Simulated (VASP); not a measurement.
# Sn (Fd-3m) in VASP: a series of runs, part 2 of 2

VASP 6.6.1.

**3. Single point, RPBE**

This run uses another cell than the first one, of 38.17 Å³/atom.

Input file INCAR:

```
SYSTEM = Sn
  ALGO = Normal
  EDIFF = 1E-6
  ENCUT = 500
  GGA = RP
  GGA_COMPAT = .False.
  ISIF = 2
  ISMEAR = 0
  LASPH = .True.
  LCHARG = .True.
  LELF = .True.
  LREAL = .False.
  LVHAR = .True.
  LWAVE = .False.
  NBANDS = 21
  NELM = 120
  PREC = Accurate
  SIGMA = 0.1
```

Input file KPOINTS:

```
k-points
0
Gamma
  7 7 7
  0 0 0
```

Input file POSCAR:

```
Sn
1.0
    0.0000000000      3.3670136564      3.3670136564
    3.3670136564      0.0000000000      3.3670136564
    3.3670136564      3.3670136564      0.0000000000
Sn
2
Direct
    0.0000000000      0.0000000000      0.0000000000
    0.2500000000      0.2500000000      0.2500000000
```

Potentials or basis: VASP PAW PBE potentials, release 64 (Sn_d).

Started as:

```sh
> cat potpaw_PBE.64/Sn_d/POTCAR > POTCAR
> mpirun -np 1 vasp_std > vasp.out
```

OUTCAR:

```text
SYSTEM = Sn
   EDIFF = 1E-6
   ENCUT = 500
   GGA = RP
   ISIF = 2
   ISMEAR = 0
   LASPH = .True.
   LREAL = .False.
   NELM = 120
   PREC = Accurate

 ion  position               nearest neighbor table
   1  0.000  0.000  0.000-   2 2.92   2 2.92   2 2.92   2 2.92
   2  0.250  0.250  0.250-   1 2.92   1 2.92   1 2.92   1 2.92

  LATTYP: Found a face centered cubic cell.
 ALAT       =     6.7340273128

  Lattice vectors:

 A1 = (   0.0000000000,   3.3670136564,   3.3670136564)
 A2 = (   3.3670136564,   0.0000000000,   3.3670136564)
 A3 = (   3.3670136564,   3.3670136564,   0.0000000000)

Analysis of symmetry for initial positions (statically):
=====================================================================
 Subroutine PRICEL returns:
 Original cell was already a primitive cell.

 Routine SETGRP: Setting up the symmetry group for a
 face centered cubic supercell.

 Subroutine GETGRP returns: Found 48 space group operations
 (whereof 24 operations were pure point group operations)
 out of a pool of 48 trial point group operations.

The static configuration has the point symmetry T_d .
 The point group associated with its full space group is O_h .

Analysis of symmetry for dynamics (positions and initial velocities):
=====================================================================
 Subroutine PRICEL returns:
 Original cell was already a primitive cell.

 Routine SETGRP: Setting up the symmetry group for a
 face centered cubic supercell.

 Subroutine GETGRP returns: Found 48 space group operations
 (whereof 24 operations were pure point group operations)
 out of a pool of 48 trial point group operations.

The dynamic configuration has the point symmetry T_d .
 The point group associated with its full space group is O_h .

 Subroutine INISYM returns: Found 48 space group operations
 (whereof 24 operations are pure point group operations),
 and found     1 'primitive' translations

[... 106 lines left out ...]
   IALGO  =     38    algorithm
   IMIX   =      4    mixing-type and parameters
     AMIX     =   0.40;   BMIX     =  1.00
     AMIX_MAG =   1.60;   BMIX_MAG =  1.00
  volume/ion in A,a.u.               =      38.17       257.59
  Fermi-wavevector in a.u.,A,eV,Ry     =   1.171852  2.214478 18.684014  1.373236
  Thomas-Fermi vector in A             =   2.308289
   LORBIT       =      0    0 simple, 1 ext, 2 COOP (PROOUT), +10 PAW based schemes
   GGA     = RP    functional components
   LHFCALC =     F    Hartree Fock is set to
   AEXX    =    0.0000 exact exchange contribution
   IVDW    =     0    specifies the selected vdW correction
   LEPSILON=     F    determine dielectric tensor
   LRPA    =     F    only Hartree local field effects (RPA)
 non-spin polarized calculation
 Gauss-broadening in eV      SIGMA  =   0.10
  energy-cutoff  :      500.00
  volume of cell :       76.34
 maximum number of plane-waves:      1960
   NGX = 17   NGY = 17   NGZ = 17

 number of electron      28.0000016 magnetization

 Free energy of the ion-electron system (eV)
  ---------------------------------------------------
  ext. energy  EPLUGINS =         0.00000000
  ---------------------------------------------------
  free energy    TOTEN  =        -7.02408061 eV

  energy without entropy =       -7.02171583  energy(sigma->0) =       -7.02289822

 E-fermi :   4.5490     XC(G=0):  -8.2095

 val. band max:        4.4509797142   @ k =   0.1429   0.0000   0.0000
 cond. band min:       4.5633571617   @ k =   0.4286   0.0000   0.0000
 fundamental gap:      0.1123774475
 Fermi energy:         4.5490292905

 k-point     1 :       0.0000    0.0000    0.0000
  band No.  band energies     occupation
      1     -16.8818      2.00000
      2     -16.8818      2.00000
      3     -16.8818      2.00000
      4     -16.8375      2.00000
      5     -16.8375      2.00000
      6     -16.6102      2.00000
[... 469 lines left out ...]
     20      12.9947      0.00000
     21      14.5137      0.00000

------------------------ aborting loop because EDIFF is reached ----------------------------------------

  FORCE on cell =-STRESS in cart. coord.  units (eV):
  Direction    XX          YY          ZZ          XY          YZ          ZX
  --------------------------------------------------------------------------------------
  -------------------------------------------------------------------------------------
  Total       -0.0105198     -0.0105198     -0.0105198      0.0000000      0.0000000      0.0000000
  in kB       -0.2207774     -0.2207774     -0.2207774      0.0000000      0.0000000      0.0000000
  external PRESSURE =      -0.2207774 kB  Pullay stress =       0.0000000 kB

 VOLUME and BASIS-vectors are now :
 -----------------------------------------------------------------------------
  energy-cutoff  :      500.00
  volume of cell :       76.34
      direct lattice vectors                 reciprocal lattice vectors
     0.000000000  3.367013656  3.367013656    -0.148499546  0.148499546  0.148499546
     3.367013656  0.000000000  3.367013656     0.148499546 -0.148499546  0.148499546
     3.367013656  3.367013656  0.000000000     0.148499546  0.148499546 -0.148499546

 POSITION                                       TOTAL-FORCE (eV/Angst)
 -----------------------------------------------------------------------------------
      0.00000      0.00000      0.00000         0.000000      0.000000      0.000000
      1.68351      1.68351      1.68351        -0.000000     -0.000000     -0.000000
 -----------------------------------------------------------------------------------
    total drift:                                0.000000      0.000000      0.000000

  FREE ENERGIE OF THE ION-ELECTRON SYSTEM (eV)
  ---------------------------------------------------
  free  energy   TOTEN  =        -7.0240806069 eV

  energy  without entropy=       -7.0217158277  energy(sigma->0) =       -7.02289822
```

OSZICAR:

```text
N       E                     dE             d eps       ncg     rms          rms(c)
DAV:   1     0.222294187809E+03    0.22229E+03   -0.14240E+04   855   0.183E+03
DAV:   2     0.168360145640E+02   -0.20546E+03   -0.20142E+03   840   0.431E+02
DAV:   3    -0.621869141372E+01   -0.23055E+02   -0.22946E+02   995   0.136E+02
DAV:   4    -0.698825199483E+01   -0.76956E+00   -0.76870E+00   945   0.278E+01
DAV:   5    -0.702061780541E+01   -0.32366E-01   -0.32365E-01  1278   0.529E+00    0.278E+00
DAV:   6    -0.701612107953E+01    0.44967E-02   -0.20429E-02  1124   0.175E+00    0.168E+00
DAV:   7    -0.701957803414E+01   -0.34570E-02   -0.38052E-02   923   0.201E+00    0.160E-01
DAV:   8    -0.702296290925E+01   -0.33849E-02   -0.66860E-03   925   0.823E-01    0.500E-02
DAV:   9    -0.702393236278E+01   -0.96945E-03   -0.14249E-03   895   0.223E-01    0.157E-02
DAV:  10    -0.702406060353E+01   -0.12824E-03   -0.24062E-04  1092   0.801E-02    0.833E-03
DAV:  11    -0.702408102999E+01   -0.20426E-04   -0.50648E-05   885   0.491E-02    0.189E-03
DAV:  12    -0.702408060688E+01    0.42311E-06   -0.17611E-06   805   0.165E-02
   1 F= -.70240806E+01 E0= -.70228982E+01  d E =-.236478E-02
```

It took 44 s on 1 thread of Intel Xeon (Emerald Rapids), shared host; peak memory 0.2 GiB.

What came out:

| Property | Result |
| --- | --- |
| Free energy | -7.0241 eV |
| Pressure | 0.0 GPa |
| Band gap on the k mesh | zero (bands 14 and 15 overlap by 0.18 eV) |

Levels at points of the mesh, in eV from the Fermi level:
| k point | band 11 | band 12 | band 13 | band 14 | band 15 | band 16 | band 17 | band 18 |
| --- | --- | --- | --- | --- | --- | --- | --- | --- |
| (0.00, 0.00, 0.00) | -9.77 | -1.19 | 0.20 | 0.20 | 0.20 | 2.26 | 2.26 | 2.26 |

Caveat: the PAW data sets were made with another functional, which shifts forces and pressure a little; spin-orbit coupling is left out, which moves the levels of the heavy elements.

**4. Single point, PBEsol**

This run uses another cell than the first one, of 34.98 Å³/atom.

Input file INCAR:

```
SYSTEM = Sn
PREC     = Accurate       ! precision mode
ENCUT    = 500            ! plane-wave cutoff, eV
EDIFF    = 1E-6           ! SCF threshold, eV
ISMEAR   = 0              ! smearing method
SIGMA    = 0.1            ! smearing width, eV
LREAL    = .FALSE.        ! projectors in reciprocal space
LASPH    = .TRUE.         ! aspherical terms in the spheres
NELM     = 120            ! most SCF steps
ALGO     = Normal         ! electronic algorithm
ISIF     = 2              ! what is computed and relaxed
LWAVE    = .FALSE.        ! write WAVECAR
LCHARG   = .FALSE.        ! write CHGCAR
GGA      = PS             ! functional
NBANDS   = 21             ! bands
GGA_COMPAT= .FALSE.
```

Input file KPOINTS:

```
regular mesh
0
G
  7 7 7
  0 0 0
```

Input file POSCAR:

```
Sn
1.0
    0.0000000000      3.2703324291      3.2703324291
    3.2703324291      0.0000000000      3.2703324291
    3.2703324291      3.2703324291      0.0000000000
Sn
2
Direct
    0.0000000000      0.0000000000      0.0000000000
    0.2500000000      0.2500000000      0.2500000000
```

Potentials or basis: VASP PAW PBE potentials, release 64 (Sn_d).

Started as:

```sh
> cat potpaw_PBE.64/Sn_d/POTCAR > POTCAR
> mpirun -np 1 vasp_std > vasp.out
```

OUTCAR:

```text
SYSTEM = Sn
   PREC = Accurate
   ENCUT = 500
   EDIFF = 1E-6
   ISMEAR = 0
   LREAL = .FALSE.
   LASPH = .TRUE.
   NELM = 120
   ISIF = 2
   GGA = PS

 ion  position               nearest neighbor table
   1  0.000  0.000  0.000-   2 2.83   2 2.83   2 2.83   2 2.83
   2  0.250  0.250  0.250-   1 2.83   1 2.83   1 2.83   1 2.83

  LATTYP: Found a face centered cubic cell.
 ALAT       =     6.5406648582

  Lattice vectors:

 A1 = (   0.0000000000,   3.2703324291,   3.2703324291)
 A2 = (   3.2703324291,   0.0000000000,   3.2703324291)
 A3 = (   3.2703324291,   3.2703324291,   0.0000000000)

Analysis of symmetry for initial positions (statically):
=====================================================================
 Subroutine PRICEL returns:
 Original cell was already a primitive cell.

 Routine SETGRP: Setting up the symmetry group for a
 face centered cubic supercell.

 Subroutine GETGRP returns: Found 48 space group operations
 (whereof 24 operations were pure point group operations)
 out of a pool of 48 trial point group operations.

The static configuration has the point symmetry T_d .
 The point group associated with its full space group is O_h .
[... 154 lines left out ...]
  free energy    TOTEN  =        -8.44854608 eV

  energy without entropy =       -8.44702300  energy(sigma->0) =       -8.44778454

 E-fermi :   5.1338     XC(G=0):  -8.9604

 val. band max:        4.9931644877   @ k =   0.1429   0.0000   0.0000
 cond. band min:       5.1716311414   @ k =   0.4286   0.0000   0.0000
 fundamental gap:      0.1784666537
 Fermi energy:         5.1338378944

 k-point     1 :       0.0000    0.0000    0.0000
  band No.  band energies     occupation
      1     -16.3059      2.00000
      2     -16.3059      2.00000
      3     -16.3059      2.00000
      4     -16.2489      2.00000
      5     -16.2489      2.00000
      6     -15.9560      2.00000
[... 469 lines left out ...]
     20      13.8410      0.00000
     21      15.5093      0.00000

------------------------ aborting loop because EDIFF is reached ----------------------------------------

  FORCE on cell =-STRESS in cart. coord.  units (eV):
  Direction    XX          YY          ZZ          XY          YZ          ZX
  --------------------------------------------------------------------------------------
  -------------------------------------------------------------------------------------
  Total       -0.0295818     -0.0295818     -0.0295818      0.0000000      0.0000000     -0.0000000
  in kB       -0.6775315     -0.6775315     -0.6775315      0.0000000      0.0000000     -0.0000000
  external PRESSURE =      -0.6775315 kB  Pullay stress =       0.0000000 kB

 VOLUME and BASIS-vectors are now :
 -----------------------------------------------------------------------------
  energy-cutoff  :      500.00
  volume of cell :       69.95
      direct lattice vectors                 reciprocal lattice vectors
     0.000000000  3.270332429  3.270332429    -0.152889656  0.152889656  0.152889656
     3.270332429  0.000000000  3.270332429     0.152889656 -0.152889656  0.152889656
     3.270332429  3.270332429  0.000000000     0.152889656  0.152889656 -0.152889656

 POSITION                                       TOTAL-FORCE (eV/Angst)
 -----------------------------------------------------------------------------------
      0.00000      0.00000      0.00000         0.000000     -0.000000      0.000000
      1.63517      1.63517      1.63517        -0.000000      0.000000     -0.000000
 -----------------------------------------------------------------------------------
    total drift:                                0.000000      0.000000      0.000000

  FREE ENERGIE OF THE ION-ELECTRON SYSTEM (eV)
  ---------------------------------------------------
  free  energy   TOTEN  =        -8.4485460822 eV

  energy  without entropy=       -8.4470230047  energy(sigma->0) =       -8.44778454
```

OSZICAR:

```text
N       E                     dE             d eps       ncg     rms          rms(c)
DAV:   1     0.226155863945E+03    0.22616E+03   -0.14281E+04   845   0.183E+03
DAV:   2     0.164317945482E+02   -0.20972E+03   -0.20487E+03   845   0.440E+02
DAV:   3    -0.770059444148E+01   -0.24132E+02   -0.23950E+02   980   0.139E+02
DAV:   4    -0.851552772030E+01   -0.81493E+00   -0.81460E+00   935   0.286E+01
DAV:   5    -0.854864141322E+01   -0.33114E-01   -0.33113E-01  1275   0.538E+00    0.317E+00
DAV:   6    -0.848018350155E+01    0.68458E-01   -0.40189E-02  1130   0.268E+00    0.180E+00
DAV:   7    -0.844727106490E+01    0.32912E-01   -0.51824E-02  1013   0.248E+00    0.165E-01
DAV:   8    -0.844824632537E+01   -0.97526E-03   -0.70311E-03   930   0.969E-01    0.545E-02
DAV:   9    -0.844854096378E+01   -0.29464E-03   -0.41228E-04  1014   0.147E-01    0.108E-02
DAV:  10    -0.844854417747E+01   -0.32137E-05   -0.14607E-05  1028   0.314E-02    0.547E-03
DAV:  11    -0.844854615396E+01   -0.19765E-05   -0.37087E-06   745   0.112E-02    0.617E-04
DAV:  12    -0.844854608218E+01    0.71777E-07   -0.19596E-07   625   0.606E-03
   1 F= -.84485461E+01 E0= -.84477845E+01  d E =-.152308E-02
```

It took 24 s on 1 thread of Intel Xeon 8481C, shared host; peak memory 0.2 GiB.

Results:

| Item | Value |
| --- | --- |
| Free energy | -8.4485 eV |
| Pressure | -0.1 GPa |
| Band gap on the k mesh | zero (bands 14 and 15 overlap by 0.16 eV) |

Caveat: the PAW data sets were made with another functional, which shifts forces and pressure a little; spin-orbit coupling is left out, which moves the levels of the heavy elements.

**5. Summary**

| task | level | cell | gap on the mesh (eV) | pressure (GPa) |
| --- | --- | --- | --- | --- |
| relaxation of cell and atoms | PBE+D3(BJ) | relaxed from a = 4.573 Å, angles 60.0°, 2 atoms | none | 0.0 |
| single point | RPBE | a = 4.762 Å, angles 60.0°, 2 atoms | none | 0.0 |
| single point | PBEsol | a = 4.625 Å, angles 60.0°, 2 atoms | none | -0.1 |

Alike in all rows: potentials or basis VASP PAW PBE potentials, release 64 (Sn_d); no spin polarisation; k mesh 7 × 7 × 7; cutoff (eV) 500; smearing gaussian 0.1 eV.

Caveats: spin-orbit coupling is left out, which moves the levels of the heavy elements; the PAW data sets were made with another functional, which shifts forces and pressure a little (at least some runs).

Absolute energies hang on the potentials; compare differences alone.

The gap in the log of VASP goes by the Fermi energy; the results here count the filled bands.